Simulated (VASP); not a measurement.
Here is a VASP 6.6.1 calculation.

Contents of INCAR:

```
SYSTEM = PtSeO
PREC = Accurate ; ENCUT = 520
EDIFF = 1E-6 ; ISMEAR = 0
SIGMA = 0.01 ; LREAL = .FALSE.
LASPH = .TRUE. ; NELM = 60
ALGO = Normal ; ISIF = 2
LWAVE = .FALSE. ; LCHARG = .FALSE.
LDIPOL = .TRUE. ; IDIPOL = 3
DIPOL = 0.5 0.5 0.307 ; GGA = PE
NBANDS = 18
```

File KPOINTS:

```
regular mesh
0
G
  12 12 1
  0 0 0
```

The input POSCAR:

```
PtSeO
1.0
    3.4379106928      0.0000000000      0.0000000000
   -1.7189553464      2.9773179960      0.0000000000
    0.0000000000      0.0000000000     29.2963762120
Pt O Se
1 1 1
Direct
    0.0000000000      0.0000000000      0.3114578419
    0.3333333333      0.6666666667      0.3434677057
    0.6666666667      0.3333333333      0.2666901433
```

Potentials or basis: VASP PAW PBE potentials, release 64 (Pt, O, Se).

Command:

```sh
$ cat potpaw_PBE.64/Pt/POTCAR potpaw_PBE.64/O/POTCAR potpaw_PBE.64/Se/POTCAR > POTCAR
$ mpirun -np 1 vasp_std > vasp.out
```

(1) Predict the largest force.

(2) What does it give for the band gap on the k mesh?

## Answers

(1) 0.336 eV/Å.

(2) 0.81 eV, indirect (least direct gap 1.19 eV).

Caveat: spin-orbit coupling is left out, which moves the levels of the heavy elements.

Cost: the PBE single point behind this (3 atoms in its input) needed 5.1 min on one MPI rank of virtual AMD Turin. The host was shared with other jobs, which can slow a run.
